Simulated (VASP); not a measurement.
# Mg3Mn (Pm-3m) in VASP: notebook, part 2 of 2

VASP 6.6.1. Earlier steps stand in the parts before.

### Step 3. Single point, PBE, collinear spin, ferromagnetic start

The input, INCAR:

```
SYSTEM = Mg3Mn
  PREC = Accurate
  ENCUT = 600
  EDIFF = 1E-6
  ISMEAR = 1
  SIGMA = 0.2
  LREAL = .FALSE.
  LASPH = .TRUE.
  NELM = 200
  ALGO = Normal
  ISIF = 2
  LWAVE = .FALSE.
  LCHARG = .FALSE.
  ISPIN = 2
  MAGMOM = 0 0 0 5.2
  LORBIT = 11
  LMAXMIX = 4
  GGA = PE
  NBANDS = 22
  GGA_COMPAT = .FALSE.
```

The input, KPOINTS:

```
Automatic mesh
0
G
  5 5 5
  0 0 0
```

The input, POSCAR:

```
Mg3Mn
1.0
    4.2975710000      0.0000000000      0.0000000000
    0.0000000000      4.2975710000      0.0000000000
    0.0000000000      0.0000000000      4.2975710000
Mg Mn
3 1
Direct
    0.5000000000      0.5000000000      0.0000000000
    0.5000000000      0.0000000000      0.5000000000
    0.0000000000      0.5000000000      0.5000000000
    0.0000000000      0.0000000000      0.0000000000
```

Potentials or basis: VASP PAW PBE potentials, release 64 (Mg, Mn_pv).

Started as:

```sh
$ cat potpaw_PBE.64/Mg/POTCAR potpaw_PBE.64/Mn_pv/POTCAR > POTCAR
$ mpirun -np 1 vasp_std > vasp.out
```

OUTCAR:

```text
SYSTEM = Mg3Mn
   PREC = Accurate
   ENCUT = 600
   EDIFF = 1E-6
   ISMEAR = 1
   LREAL = .FALSE.
   LASPH = .TRUE.
   NELM = 200
   ISIF = 2
   ISPIN = 2
   LORBIT = 11
   GGA = PE

 ion  position               nearest neighbor table
   1  0.500  0.500  0.000-   2 3.04   3 3.04   4 3.04   2 3.04   3 3.04   2 3.04   4 3.04   2 3.04
                             3 3.04   4 3.04   3 3.04   4 3.04
   2  0.500  0.000  0.500-   1 3.04   3 3.04   4 3.04   1 3.04   4 3.04   1 3.04   3 3.04   1 3.04
                             3 3.04   4 3.04   4 3.04   3 3.04
   3  0.000  0.500  0.500-   1 3.04   2 3.04   4 3.04   1 3.04   4 3.04   2 3.04   4 3.04   4 3.04
                             1 3.04   2 3.04   1 3.04   2 3.04
   4  0.000  0.000  0.000-   1 3.04   2 3.04   3 3.04   2 3.04   3 3.04   1 3.04   3 3.04   3 3.04
                             1 3.04   2 3.04   2 3.04   1 3.04

  LATTYP: Found a simple cubic cell.
 ALAT       =     4.2975710000

  Lattice vectors:

 A1 = (   4.2975710000,   0.0000000000,   0.0000000000)
 A2 = (   0.0000000000,   4.2975710000,   0.0000000000)
 A3 = (   0.0000000000,   0.0000000000,   4.2975710000)

Analysis of symmetry for initial positions (statically):
=====================================================================
 Subroutine PRICEL returns:
 Original cell was already a primitive cell.

 Routine SETGRP: Setting up the symmetry group for a
 simple cubic supercell.

 Subroutine GETGRP returns: Found 48 space group operations
 (whereof 48 operations were pure point group operations)
 out of a pool of 48 trial point group operations.

The static configuration has the point symmetry O_h .

Analysis of symmetry for dynamics (positions and initial velocities):
=====================================================================
 Subroutine PRICEL returns:
 Original cell was already a primitive cell.

 Routine SETGRP: Setting up the symmetry group for a
 simple cubic supercell.

 Subroutine GETGRP returns: Found 48 space group operations
 (whereof 48 operations were pure point group operations)
 out of a pool of 48 trial point group operations.

The dynamic configuration has the point symmetry O_h .

Analysis of structural, dynamic, and magnetic symmetry:
=====================================================================
 Subroutine PRICEL returns:
 Original cell was already a primitive cell.

 Routine SETGRP: Setting up the symmetry group for a
 simple cubic supercell.

 Subroutine GETGRP returns: Found 48 space group operations
 (whereof 48 operations were pure point group operations)
 out of a pool of 48 trial point group operations.

The overall configuration has the point symmetry O_h .

 Subroutine INISYM returns: Found 48 space group operations
 (whereof 48 operations are pure point group operations),
 and found     1 'primitive' translations

----------------------------------------------------------------------------------------

                                     Primitive cell

  volume of cell :      79.3723

  direct lattice vectors                    reciprocal lattice vectors
     4.297571000  0.000000000  0.000000000     0.232689582  0.000000000  0.000000000
     0.000000000  4.297571000  0.000000000     0.000000000  0.232689582  0.000000000
     0.000000000  0.000000000  4.297571000     0.000000000  0.000000000  0.232689582
[... 73 lines left out ...]
   EDIFF  = 0.1E-05   stopping-criterion for ELM
   LREAL  =      F    real-space projection
   EDIFFG = 0.1E-04   stopping-criterion for IOM
   NSW    =      0    number of steps for IOM
   IBRION =     -1    ionic relax: 0-MD 1-quasi-New 2-CG
   NFREE  =      0    steps in history (QN), initial steepest desc. (CG)
   ISIF   =      2    stress and relaxation
   ISYM   =      2    0-nonsym 1-usesym 2-fastsym
   POTIM  = 0.5000    time-step for ionic-motion
   TEBEG  =    0.0;   TEEND  =   0.0 temperature during run
   PSTRESS=    0.0 pullay stress
   NELECT =      19.0000    total number of electrons
   NUPDOWN=      -1.0000    fix difference up-down
   EMIN   =  10.00;   EMAX   =-10.00  energy-range for DOS
   EFERMI =   0.00;   METHOD = LEGACY
   ISMEAR =     1;   SIGMA  =   0.20  broadening in eV -4-tet -1-fermi 0-gaus
   EFERMI_NEDOS =   21; number of points for ismear=-14 and -15
   IALGO  =     38    algorithm
   IMIX   =      4    mixing-type and parameters
     AMIX     =   0.40;   BMIX     =  1.00
     AMIX_MAG =   1.60;   BMIX_MAG =  1.00
  volume/ion in A,a.u.               =      19.84       133.91
  Fermi-wavevector in a.u.,A,eV,Ry     =   1.016490  1.920887 14.058237  1.033251
  Thomas-Fermi vector in A             =   2.149836
   LORBIT       =     11    0 simple, 1 ext, 2 COOP (PROOUT), +10 PAW based schemes
   GGA     = PE    functional components
   LHFCALC =     F    Hartree Fock is set to
   AEXX    =    0.0000 exact exchange contribution
   IVDW    =     0    specifies the selected vdW correction
   LEPSILON=     F    determine dielectric tensor
   LRPA    =     F    only Hartree local field effects (RPA)
 spin polarized calculation
 Methfessel and Paxton  Order N= 1 SIGMA  =   0.20
  energy-cutoff  :      600.00
  volume of cell :       79.37
 maximum number of plane-waves:      2664
 NGX is ok and might be reduce to    36

 number of electron      18.9999999 magnetization       3.7782224

 Free energy of the ion-electron system (eV)
  ---------------------------------------------------
  ext. energy  EPLUGINS =         0.00000000
  ---------------------------------------------------
  free energy    TOTEN  =       -12.80111434 eV

  energy without entropy =      -12.80231982  energy(sigma->0) =      -12.80151617

 E-fermi :   3.6372     XC(G=0):  -9.3518

 val. band max:        3.6221907283   @ k =   0.4000   0.0000   0.0000
 cond. band min:       3.6857702361   @ k =   0.4000   0.4000   0.2000
 fundamental gap:      0.0635795078
 Fermi energy:         3.6372157237

 spin component 1

 k-point     1 :       0.0000    0.0000    0.0000
  band No.  band energies     occupation
      1     -46.2872      1.00000
      2     -46.2872      1.00000
      3     -46.2872      1.00000
      4      -3.5791      1.00000
      5       0.7409      1.00000
      6       0.7409      1.00000
[... 229 lines left out ...]
     20      15.0106      0.00000
     21      15.8277      0.00000
 Fermi energy:         3.6372157237

 spin component 2

 k-point     1 :       0.0000    0.0000    0.0000
  band No.  band energies     occupation
      1     -42.4348      1.00000
      2     -42.4348      1.00000
      3     -42.4348      1.00000
      4      -3.4480      1.00000
      5       2.9841      1.00002
      6       2.9841      1.00002
[... 229 lines left out ...]
     20      14.7635      0.00000
     21      15.9252      0.00000
 [bands above 21 left out]

------------------------ aborting loop because EDIFF is reached ----------------------------------------

  FORCE on cell =-STRESS in cart. coord.  units (eV):
  Direction    XX          YY          ZZ          XY          YZ          ZX
  --------------------------------------------------------------------------------------
  -------------------------------------------------------------------------------------
  Total        0.0356527      0.0356527      0.0356527     -0.0000000     -0.0000000      0.0000000
  in kB        0.7196707      0.7196707      0.7196707     -0.0000000     -0.0000000      0.0000000
  external PRESSURE =       0.7196707 kB  Pullay stress =       0.0000000 kB

 VOLUME and BASIS-vectors are now :
 -----------------------------------------------------------------------------
  energy-cutoff  :      600.00
  volume of cell :       79.37
      direct lattice vectors                 reciprocal lattice vectors
     4.297571000  0.000000000  0.000000000     0.232689582  0.000000000  0.000000000
     0.000000000  4.297571000  0.000000000     0.000000000  0.232689582  0.000000000
     0.000000000  0.000000000  4.297571000     0.000000000  0.000000000  0.232689582

 POSITION                                       TOTAL-FORCE (eV/Angst)
 -----------------------------------------------------------------------------------
      2.14879      2.14879      0.00000         0.000000      0.000000      0.000000
      2.14879      0.00000      2.14879         0.000000      0.000000      0.000000
      0.00000      2.14879      2.14879         0.000000      0.000000      0.000000
      0.00000      0.00000      0.00000         0.000000      0.000000      0.000000
 -----------------------------------------------------------------------------------
    total drift:                                0.000000     -0.000000     -0.000000

  FREE ENERGIE OF THE ION-ELECTRON SYSTEM (eV)
  ---------------------------------------------------
  free  energy   TOTEN  =       -12.8011143388 eV

  energy  without entropy=      -12.8023198212  energy(sigma->0) =      -12.80151617

 total charge

# of ion       s       p       d       tot
------------------------------------------
    1        0.212   0.145   0.016   0.373
    2        0.212   0.145   0.016   0.373
    3        0.212   0.145   0.016   0.373
    4        0.306   6.152   4.953  11.411
--------------------------------------------------
tot          0.941   6.587   5.002  12.530

 magnetization (x)

# of ion       s       p       d       tot
------------------------------------------
    1       -0.015  -0.007   0.001  -0.021
    2       -0.015  -0.007   0.001  -0.021
    3       -0.015  -0.007   0.001  -0.021
    4        0.071   0.029   3.610   3.710
--------------------------------------------------
tot          0.025   0.009   3.611   3.645
```

OSZICAR:

```text
N       E                     dE             d eps       ncg     rms          rms(c)
DAV:   1     0.927748706826E+02    0.92775E+02   -0.10097E+04   992   0.825E+02
DAV:   2    -0.104478903437E+02   -0.10322E+03   -0.97607E+02   916   0.202E+02
DAV:   3    -0.135607192628E+02   -0.31128E+01   -0.30885E+01  1086   0.392E+01
DAV:   4    -0.135974484590E+02   -0.36729E-01   -0.36724E-01   976   0.413E+00
DAV:   5    -0.135983161705E+02   -0.86771E-03   -0.86770E-03  1054   0.655E-01    0.120E+01
DAV:   6    -0.154943091847E+02   -0.18960E+01   -0.12344E+01   988   0.333E+01    0.227E+01
DAV:   7    -0.127173110774E+02    0.27770E+01   -0.92603E+00  1006   0.288E+01    0.651E+00
DAV:   8    -0.127965452790E+02   -0.79234E-01   -0.43695E-01   982   0.491E+00    0.291E+00
DAV:   9    -0.128050422410E+02   -0.84970E-02   -0.12532E-01   946   0.237E+00    0.124E+00
DAV:  10    -0.127997297642E+02    0.53125E-02   -0.29953E-02  1024   0.124E+00    0.580E-01
DAV:  11    -0.128010695386E+02   -0.13398E-02   -0.51555E-03   928   0.418E-01    0.236E-01
DAV:  12    -0.128011100294E+02   -0.40491E-04   -0.94496E-04   982   0.284E-01    0.451E-02
DAV:  13    -0.128011151112E+02   -0.50818E-05   -0.61609E-05   982   0.568E-02    0.228E-02
DAV:  14    -0.128011137890E+02    0.13222E-05   -0.55752E-06  1006   0.182E-02    0.101E-02
DAV:  15    -0.128011143388E+02   -0.54981E-06   -0.18342E-06   910   0.880E-03
   1 F= -.12801114E+02 E0= -.12801516E+02  d E =0.120548E-02  mag=     3.7784
```

It took 45 s on 1 thread of Intel Xeon 8481C, shared host; peak memory 0.25 GiB.

Results:

```yaml
Free_energy: -12.8011 eV
Pressure: 0.1 GPa
Net_moment: 3.78 μB per cell
Site_moments: Mg -0.02; Mn +3.71 μB
Valence_electrons_inside_the_program's_atomic_spheres: Mg 0.37; Mn 11.41
```

Levels at points of the mesh, in eV from the Fermi level:
Spin up:
| k point | band 9 | band 10 | band 11 | band 12 | band 13 | band 14 |
| --- | --- | --- | --- | --- | --- | --- |
| (0.00, 0.00, 0.00) | -2.43 | 0.21 | 0.21 | 0.21 | 1.03 | 2.97 |
Spin down:
```
           k point  band 5  band 6  band 7  band 8  band 9  band 10
(0.00, 0.00, 0.00)   -0.65   -0.65    0.33    0.33    0.33     0.78
```
